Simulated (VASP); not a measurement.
# Sc in VASP: single point with PBEsol

Aim: the single point of Sc with PBEsol.

Program: VASP 6.6.1. These are calculated values, not measurements. Logs are shortened: lines on timing, memory, paths and dates and some standing lists are left out, and cuts for length are marked.

## (1) The cell of the first run

The cell holds a slab with vacuum, 3 atoms: a = 3.146 Å, b = 3.146 Å, c = 25.435 Å, α = 90.00°, β = 90.00°, γ = 120.00°.

## (2) Single point, PBEsol

Contents of INCAR:

```
  PREC = Accurate
  ENCUT = 400
  EDIFF = 1E-6
  ISMEAR = 1
  SIGMA = 0.1
  LREAL = F
  LASPH = T
  NELM = 120
  ALGO = Normal
  ISIF = 2
  LWAVE = F
  LCHARG = F
  LDIPOL = T
  IDIPOL = 3
  DIPOL = 0.5 0.5 0.376
  GGA = PS
  NBANDS = 24
  GGA_COMPAT = F
  NELMDL = -8
```

Contents of KPOINTS:

```
Automatic mesh
0
Gamma
  12 12 1
```

Contents of POSCAR:

```
Sc
1.0
    3.1456669137      0.0000000000      0.0000000000
   -1.5728334569      2.7242274591      0.0000000000
    0.0000000000      0.0000000000     25.4348492254
Sc
3
Direct
    0.3333333333      0.6666666667      0.2752129544
    0.6666666667      0.3333333333      0.3752109302
    0.3333333333      0.6666666667      0.4775285092
```

Potentials or basis: VASP PAW PBE potentials, release 64 (Sc_sv).

Started as:

```bash
$ cat potpaw_PBE.64/Sc_sv/POTCAR > POTCAR
$ mpirun -np 1 vasp_std > vasp.out
```

OUTCAR:

```text
PREC = Accurate
   ENCUT = 400
   EDIFF = 1E-6
   ISMEAR = 1
   LREAL = F
   LASPH = T
   NELM = 120
   ISIF = 2
   GGA = PS
   NELMDL = -8

 ion  position               nearest neighbor table
   1  0.333  0.667  0.275-   2 3.13   2 3.13   2 3.13
   2  0.667  0.333  0.375-   1 3.13   1 3.13   1 3.13   3 3.17   3 3.17   3 3.17
   3  0.333  0.667  0.478-   2 3.17   2 3.17   2 3.17

  LATTYP: Found a hexagonal cell.
 ALAT       =     3.1456669137
 C/A-ratio  =     8.0856778302

  Lattice vectors:

 A1 = (   3.1456669137,   0.0000000000,   0.0000000000)
 A2 = (  -1.5728334569,   2.7242274591,   0.0000000000)
 A3 = (   0.0000000000,   0.0000000000,  25.4348492254)

Analysis of symmetry for initial positions (statically):
=====================================================================
 Subroutine PRICEL returns:
 Original cell was already a primitive cell.

 Routine SETGRP: Setting up the symmetry group for a
 hexagonal supercell.

 Subroutine GETGRP returns: Found  6 space group operations
 (whereof  6 operations were pure point group operations)
 out of a pool of 24 trial point group operations.

The static configuration has the point symmetry C_3v.

Analysis of symmetry for dynamics (positions and initial velocities):
=====================================================================
 Subroutine PRICEL returns:
 Original cell was already a primitive cell.

 Routine SETGRP: Setting up the symmetry group for a
 hexagonal supercell.

 Subroutine GETGRP returns: Found  6 space group operations
 (whereof  6 operations were pure point group operations)
 out of a pool of 24 trial point group operations.

The dynamic configuration has the point symmetry C_3v.

 Subroutine INISYM returns: Found  6 space group operations
 (whereof  6 operations are pure point group operations),
 and found     1 'primitive' translations

----------------------------------------------------------------------------------------

                                     Primitive cell

  volume of cell :     217.9643

  direct lattice vectors                    reciprocal lattice vectors
     3.145666914  0.000000000  0.000000000     0.317897612  0.183538272  0.000000000
    -1.572833457  2.724227459  0.000000000     0.000000000  0.367076544  0.000000000
     0.000000000  0.000000000 25.434849225     0.000000000  0.000000000  0.039316136

  length of vectors
[... 83 lines left out ...]
   NFREE  =      0    steps in history (QN), initial steepest desc. (CG)
   ISIF   =      2    stress and relaxation
   ISYM   =      2    0-nonsym 1-usesym 2-fastsym
   POTIM  = 0.5000    time-step for ionic-motion
   TEBEG  =    0.0;   TEEND  =   0.0 temperature during run
   PSTRESS=    0.0 pullay stress
   NELECT =      33.0000    total number of electrons
   NUPDOWN=      -1.0000    fix difference up-down
   EMIN   =  10.00;   EMAX   =-10.00  energy-range for DOS
   EFERMI =   0.00;   METHOD = LEGACY
   ISMEAR =     1;   SIGMA  =   0.10  broadening in eV -4-tet -1-fermi 0-gaus
   EFERMI_NEDOS =   21; number of points for ismear=-14 and -15
   IALGO  =     38    algorithm
   IMIX   =      4    mixing-type and parameters
     AMIX     =   0.40;   BMIX     =  1.00
     AMIX_MAG =   1.60;   BMIX_MAG =  1.00
  volume/ion in A,a.u.               =      72.65       490.30
  Fermi-wavevector in a.u.,A,eV,Ry     =   0.872538  1.648858 10.358424  0.761323
  Thomas-Fermi vector in A             =   1.991802
   LORBIT       =      0    0 simple, 1 ext, 2 COOP (PROOUT), +10 PAW based schemes
   GGA     = PS    functional components
   LHFCALC =     F    Hartree Fock is set to
   AEXX    =    0.0000 exact exchange contribution
   IVDW    =     0    specifies the selected vdW correction
   LEPSILON=     F    determine dielectric tensor
   LRPA    =     F    only Hartree local field effects (RPA)
 non-spin polarized calculation
 Methfessel and Paxton  Order N= 1 SIGMA  =   0.10
  energy-cutoff  :      400.00
  volume of cell :      217.96
 maximum number of plane-waves:      3987
 NGX is ok and might be reduce to    24

 dipolmoment           0.000000      0.000000     -0.001777 electrons x Angstroem

 number of electron      33.0000005 magnetization

 dipolmoment           0.000000      0.000000      0.002699 electrons x Angstroem

 Free energy of the ion-electron system (eV)
  ---------------------------------------------------
  ext. energy  EPLUGINS =         0.00000000
  ---------------------------------------------------
  free energy    TOTEN  =       -18.18675258 eV

  energy without entropy =      -18.18639117  energy(sigma->0) =      -18.18663211

 E-fermi :  -1.0919     XC(G=0):  -3.9601

 val. band max:       -1.1081801511   @ k =   0.2500   0.0833   0.0000
 cond. band min:      -1.0810353221   @ k =   0.0000   0.0000   0.0000
 fundamental gap:      0.0271448290
 Fermi energy:        -1.0918650170

 k-point     1 :       0.0000    0.0000    0.0000
  band No.  band energies     occupation
      1     -50.4070      2.00000
      2     -50.3528      2.00000
      3     -49.8275      2.00000
      4     -29.2335      2.00000
      5     -29.1586      2.00000
      6     -28.8907      2.00000
[... 502 lines left out ...]
     23       1.2515      0.00000
     24       2.0440      0.00000

------------------------ aborting loop because EDIFF is reached ----------------------------------------

 vacuum level on the upper side and lower side of the slab       (xc-potential included)        -0.211        -0.263

  FORCE on cell =-STRESS in cart. coord.  units (eV):
  Direction    XX          YY          ZZ          XY          YZ          ZX
  --------------------------------------------------------------------------------------
  -------------------------------------------------------------------------------------
  Total        1.2539218      1.2539218     -0.1314277     -0.0000000      0.0000000     -0.0000000
  in kB        9.2171312      9.2171312     -0.9660783     -0.0000000      0.0000000     -0.0000000
  external PRESSURE =       5.8227280 kB  Pullay stress =       0.0000000 kB

 VOLUME and BASIS-vectors are now :
 -----------------------------------------------------------------------------
  energy-cutoff  :      400.00
  volume of cell :      217.96
      direct lattice vectors                 reciprocal lattice vectors
     3.145666914  0.000000000  0.000000000     0.317897612  0.183538272  0.000000000
    -1.572833457  2.724227459  0.000000000     0.000000000  0.367076544  0.000000000
     0.000000000  0.000000000 25.434849225     0.000000000  0.000000000  0.039316136

 POSITION                                       TOTAL-FORCE (eV/Angst)
 -----------------------------------------------------------------------------------
     -0.00000      1.81615      7.00000        -0.000000     -0.000000     -0.040988
      1.57283      0.90808      9.54343         0.000000      0.000000      0.110038
     -0.00000      1.81615     12.14587         0.000000     -0.000000     -0.069050
 -----------------------------------------------------------------------------------
    total drift:                                0.000000     -0.000000     -0.000156

  FREE ENERGIE OF THE ION-ELECTRON SYSTEM (eV)
  ---------------------------------------------------
  free  energy   TOTEN  =       -18.1867525831 eV

  energy  without entropy=      -18.1863911725  energy(sigma->0) =      -18.18663211

 vacuum level on the upper side and lower side of the slab         2.355         2.300
```

OSZICAR:

```text
N       E                     dE             d eps       ncg     rms          rms(c)
DAV:   1     0.513365619125E+03    0.51337E+03   -0.13985E+04  1144   0.933E+02
DAV:   2     0.313880704511E+01   -0.51023E+03   -0.50271E+03  1288   0.530E+02
DAV:   3    -0.210555752192E+02   -0.24194E+02   -0.23061E+02  1448   0.156E+02
DAV:   4    -0.220031917419E+02   -0.94762E+00   -0.92739E+00  1544   0.284E+01
[... 21 lines left out ...]
DAV:  26    -0.181867423447E+02   -0.13689E-04   -0.11901E-06   944   0.532E-03    0.112E-03
DAV:  27    -0.181867491644E+02   -0.68197E-05   -0.40378E-07   920   0.316E-03    0.488E-04
DAV:  28    -0.181867506235E+02   -0.14591E-05   -0.77448E-08   872   0.221E-03    0.216E-04
DAV:  29    -0.181867519299E+02   -0.13064E-05   -0.95416E-08   872   0.133E-03    0.276E-04
DAV:  30    -0.181867525831E+02   -0.65317E-06   -0.78207E-08   840   0.119E-03
   1 F= -.18186753E+02 E0= -.18186632E+02  d E =-.361411E-03
```

Wall time 3.8 min (1 thread of AMD EPYC (Zen 3), shared host); peak memory 0.25 GiB.

Results:

| Quantity | Value |
| --- | --- |
| Free energy | -18.1868 eV |
| Largest force | 0.110 eV/Å |
| Band gap on the k mesh | zero (an odd number of electrons rules out a gap without spin polarisation) |

Forces in eV/Å, atoms in the order of the input:
```
Sc   0.000  0.000 -0.041
Sc   0.000  0.000  0.110
Sc   0.000  0.000 -0.069
```

Caveat: the PAW data sets were made with another functional, which shifts forces and pressure a little.

The gap in the log of VASP goes by the Fermi energy; the results here count the filled bands.